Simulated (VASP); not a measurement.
# CdSiN2 (P-4m2) in VASP: further runs, part 2 of 2

VASP 6.6.1. Earlier steps stand in the parts before.

## Step 3: Single point, PBE

This run uses another cell than the first one, of 12.31 Å³/atom.

Contents of INCAR:

```
SYSTEM = CdSiN2
  ALGO = Normal
  EDIFF = 1E-6
  ENCUT = 700
  GGA = PE
  GGA_COMPAT = .False.
  ISIF = 2
  ISMEAR = -1
  LASPH = .True.
  LCHARG = .False.
  LREAL = .False.
  LWAVE = .False.
  NBANDS = 44
  NELM = 120
  PREC = Accurate
  SIGMA = 0.02
```

Contents of KPOINTS:

```
k-points
0
Gamma
  8 8 4
  0 0 0
```

Contents of POSCAR:

```
CdSiN2
1.0
    3.0893485009      0.0000000000      0.0000000000
    0.0000000000      3.0893485009      0.0000000000
    0.0000000000      0.0000000000     10.3158758027
Cd N Si
2 4 2
Direct
    0.5000000000      0.0000000000      0.8616232094
    0.0000000000      0.5000000000      0.1383767906
    0.5000000000      0.5000000000      0.0000000000
    0.0000000000      0.0000000000      0.3247102099
    0.5000000000      0.5000000000      0.5000000000
    0.0000000000      0.0000000000      0.6752897901
    0.5000000000      0.0000000000      0.3956755403
    0.0000000000      0.5000000000      0.6043244597
```

Potentials or basis: VASP PAW PBE potentials, release 64 (Cd_sv_GW, N, Si).

Command:

```bash
$ cat potpaw_PBE.64/Cd_sv_GW/POTCAR potpaw_PBE.64/N/POTCAR potpaw_PBE.64/Si/POTCAR > POTCAR
$ mpirun -np 1 vasp_std > vasp.out
```

OUTCAR:

```text
SYSTEM = CdSiN2
   EDIFF = 1E-6
   ENCUT = 700
   GGA = PE
   ISIF = 2
   ISMEAR = -1
   LASPH = .True.
   LREAL = .False.
   NELM = 120
   PREC = Accurate

 ion  position               nearest neighbor table
   1  0.500  0.000  0.862-   3 2.10   3 2.10
   2  0.000  0.500  0.138-   3 2.10   3 2.10
   3  0.500  0.500  0.000-   1 2.10   2 2.10   1 2.10   2 2.10
   4  0.000  0.000  0.325-   7 1.71   7 1.71
   5  0.500  0.500  0.500-   7 1.88   8 1.88   7 1.88   8 1.88
   6  0.000  0.000  0.675-   8 1.71   8 1.71
   7  0.500  0.000  0.396-   4 1.71   4 1.71   5 1.88   5 1.88   8 3.07   8 3.07   8 3.07   8 3.07

   8  0.000  0.500  0.604-   6 1.71   6 1.71   5 1.88   5 1.88   7 3.07   7 3.07   7 3.07   7 3.07

  LATTYP: Found a simple tetragonal cell.
 ALAT       =     3.0893485009
 C/A-ratio  =     3.3391751690

  Lattice vectors:

 A1 = (   3.0893485009,   0.0000000000,   0.0000000000)
 A2 = (   0.0000000000,   3.0893485009,   0.0000000000)
 A3 = (   0.0000000000,   0.0000000000,  10.3158758027)

Analysis of symmetry for initial positions (statically):
[... 186 lines left out ...]

 val. band max:        8.3730883685   @ k =   0.0000   0.0000   0.0000
 cond. band min:       8.4234571397   @ k =   0.3750   0.0000   0.0000
 fundamental gap:      0.0503687713
 Fermi energy:         8.3987013298

 k-point     1 :       0.0000    0.0000    0.0000
  band No.  band energies     occupation
      1     -94.4425      2.00000
      2     -94.4424      2.00000
      3     -55.5656      2.00000
      4     -55.5656      2.00000
      5     -55.4976      2.00000
      6     -55.4976      2.00000
[... 1117 lines left out ...]
     43      13.6337      0.00000
     44      14.8137      0.00000

 [... further k-points ...]
[... 5 lines left out ...]
  --------------------------------------------------------------------------------------
  -------------------------------------------------------------------------------------
  Total        2.6422071      2.6422071      2.5891609      0.0000000      0.0000000      0.0000000
  in kB       42.9969371     42.9969371     42.1337116      0.0000000      0.0000000      0.0000000
  external PRESSURE =      42.7091953 kB  Pullay stress =       0.0000000 kB

 VOLUME and BASIS-vectors are now :
 -----------------------------------------------------------------------------
  energy-cutoff  :      700.00
  volume of cell :       98.46
      direct lattice vectors                 reciprocal lattice vectors
     3.089348501  0.000000000  0.000000000     0.323692843  0.000000000  0.000000000
     0.000000000  3.089348501  0.000000000     0.000000000  0.323692843  0.000000000
     0.000000000  0.000000000 10.315875803     0.000000000  0.000000000  0.096937964

 POSITION                                       TOTAL-FORCE (eV/Angst)
 -----------------------------------------------------------------------------------
      1.54467      0.00000      8.88840         0.000000     -0.000000     -0.253355
      0.00000      1.54467      1.42748        -0.000000     -0.000000      0.253355
      1.54467      1.54467      0.00000        -0.000000      0.000000     -0.000000
      0.00000      0.00000      3.34967        -0.000000      0.000000     -0.256201
      1.54467      1.54467      5.15794        -0.000000     -0.000000     -0.000000
      0.00000      0.00000      6.96621        -0.000000     -0.000000      0.256201
      1.54467      0.00000      4.08174        -0.000000     -0.000000      0.077680
      0.00000      1.54467      6.23414        -0.000000     -0.000000     -0.077680
 -----------------------------------------------------------------------------------
    total drift:                                0.000000      0.000000      0.000000

  FREE ENERGIE OF THE ION-ELECTRON SYSTEM (eV)
  ---------------------------------------------------
  free  energy   TOTEN  =       -46.6555026404 eV

  energy  without entropy=      -46.6537580911  energy(sigma->0) =      -46.65463037
```

OSZICAR:

```text
N       E                     dE             d eps       ncg     rms          rms(c)
DAV:   1     0.158826594563E+04    0.15883E+04   -0.42877E+04  4240   0.232E+03
DAV:   2     0.162642863359E+03   -0.14256E+04   -0.13352E+04  3960   0.817E+02
DAV:   3    -0.415104500628E+02   -0.20415E+03   -0.19669E+03  6344   0.349E+02
DAV:   4    -0.556145344132E+02   -0.14104E+02   -0.13952E+02  6200   0.120E+02
DAV:   5    -0.562161108124E+02   -0.60158E+00   -0.59985E+00  6240   0.244E+01    0.344E+01
DAV:   6    -0.468930179324E+02    0.93231E+01   -0.36985E+01  7168   0.712E+01    0.284E+01
DAV:   7    -0.470353447886E+02   -0.14233E+00   -0.11163E+01  6752   0.203E+01    0.190E+01
DAV:   8    -0.469266236869E+02    0.10872E+00   -0.43045E+00  7140   0.168E+01    0.636E+00
DAV:   9    -0.466779860374E+02    0.24864E+00   -0.27316E+00  7220   0.789E+00    0.110E+00
DAV:  10    -0.466568897428E+02    0.21096E-01   -0.12322E-01  6008   0.260E+00    0.509E-01
DAV:  11    -0.466554783255E+02    0.14114E-02   -0.10170E-02  6448   0.925E-01    0.238E-01
DAV:  12    -0.466555188187E+02   -0.40493E-04   -0.20946E-03  6548   0.404E-01    0.106E-01
DAV:  13    -0.466555062348E+02    0.12584E-04   -0.34216E-04  6452   0.210E-01    0.638E-02
DAV:  14    -0.466555027254E+02    0.35094E-05   -0.70082E-05  6156   0.796E-02    0.140E-02
DAV:  15    -0.466555022932E+02    0.43222E-06   -0.14456E-05  4816   0.254E-02    0.716E-03
DAV:  16    -0.466555026404E+02   -0.34725E-06   -0.12523E-06  3392   0.128E-02
   1 F= -.46655503E+02 E0= -.46654630E+02  d E =-.174455E-02
```

stdout:

```text
POSCAR found type information on POSCAR CdN Si
 POSCAR found :  3 types and       8 ions
 scaLAPACK will be used
 LDA part: xc-table for (Slater+PW92), standard interpolation
 POSCAR, INCAR and KPOINTS ok, starting setup
 FFT: planning ... GRIDC
 FFT: planning ... GRID_SOFT
 FFT: planning ... GRID
 WAVECAR not read
 entering main loop
```

Run time: 6.1 min. Hardware: 1 thread of Intel Xeon Platinum 8259CL at 2.50GHz (Skylake/Cascade Lake), shared host; peak memory 0.44 GiB.

Results:

```yaml
Free_energy: -46.6555 eV
Pressure: 4.3 GPa
Largest_force: 0.256 eV/Å
Band_gap_on_the_k_mesh: zero (bands 34 and 35 overlap by 0.40 eV)
```

Forces on the atoms (eV/Å):
```
Cd   0.000  0.000 -0.253
Cd   0.000  0.000  0.253
N    0.000  0.000  0.000
N    0.000  0.000 -0.256
N    0.000  0.000  0.000
N    0.000  0.000  0.256
Si   0.000  0.000  0.078
Si   0.000  0.000 -0.078
```

Caveat: the cell stands under pressure; semilocal functionals underestimate gaps, and a narrow one can read as zero.

The gap in the log of VASP goes by the Fermi energy; the results here count the filled bands.